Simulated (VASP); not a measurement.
**InP: single point with HSE06**

The system is InP.

```
In P
1.0
     0.00000    2.98003    2.98003
     2.98003    0.00000    2.98003
     2.98003    2.98003    0.00000
In P
1 1
Direct
  0.00000 0.00000 0.00000
  0.25000 0.25000 0.25000
```

- Program: VASP 6.6.1
- Task: single point
- Functional: HSE06
- Potentials or basis: VASP PAW PBE potentials, release 64 (In_d, P)
- Cutoff: 520 eV
- k mesh: 6 × 6 × 6
- Occupations: gaussian, width 0.02 eV
- Spin: no spin polarisation

```yaml
Pressure: -2.0 GPa
Band_gap_on_the_k_mesh: 1.19 eV
```

Levels at points of the mesh, in eV from the valence-band top:
```tsv
k point	band 5	band 6	band 7	band 8	band 9	band 10	band 11	band 12	band 13	band 14
(0.00, 0.00, 0.00)	-15.67	-12.39	0.00	0.00	0.00	1.19	4.90	4.90	4.90	9.32
(0.50, 0.00, 0.00)	-15.66	-10.69	-5.97	-0.99	-0.99	2.11	5.64	5.64	7.92	10.31
(0.50, 0.50, 0.00)	-15.64	-10.03	-6.01	-2.36	-2.36	2.44	2.98	10.07	10.54	10.54
```

Run time: 50 min on 1 thread of Intel(R) Xeon(R) Platinum 8488C (Sapphire Rapids), on a shared host, peak memory 0.3 GiB.

Caveat: the PAW data sets were made with another functional, which shifts forces and pressure a little; spin-orbit coupling is left out, which moves the levels of the heavy elements.
